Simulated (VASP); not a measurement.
**NaCl: single point with PBEsol+D3(BJ)**

NaCl:

```
CELL_PARAMETERS angstrom
0.00000 2.48963 2.48963
2.48963 0.00000 2.48963
2.48963 2.48963 0.00000
ATOMIC_POSITIONS crystal
Na 0.00000 0.00000 0.00000
Cl 0.50000 0.50000 0.50000
```

```yaml
Program: VASP 6.6.1
Task: single point
Functional: PBEsol
Dispersion: D3(BJ)
Potentials_or_basis: VASP PAW PBE potentials, release 64 (Na_pv, Cl)
Cutoff: 500 eV
k_mesh: 12 × 12 × 12
Occupations: gaussian, width 0.02 eV
Spin: no spin polarisation
Dipole_correction: no
Further_INCAR_settings: ALGO = Normal; EDIFF = 1e-06; NBANDS = 14
```

* Pressure: 18.3 GPa
* Band gap on the k mesh: 6.77 eV
* Dispersion energy per atom: -0.282 eV

Levels at points of the mesh, in eV from the valence-band top:
```tsv
k point	band 3	band 4	band 5	band 6	band 7	band 8	band 9	band 10	band 11	band 12
(0.00, 0.00, 0.00)	-20.31	-13.89	0.00	0.00	0.00	6.77	11.09	11.09	11.09	13.90
(0.50, 0.00, 0.00)	-20.32	-12.88	-3.46	-0.59	-0.59	7.58	11.60	11.60	13.80	17.52
(0.50, 0.50, 0.00)	-20.35	-12.86	-2.97	-1.08	-1.08	7.16	8.41	14.14	16.52	18.30
```

Run time: 13 s on 1 thread of Intel Xeon 8481C, with other jobs on the host, peak memory 0.17 GiB.

Caveat: the cell stands under pressure; the PAW data sets were made with another functional, which shifts forces and pressure a little. A k mesh can miss the band edges.
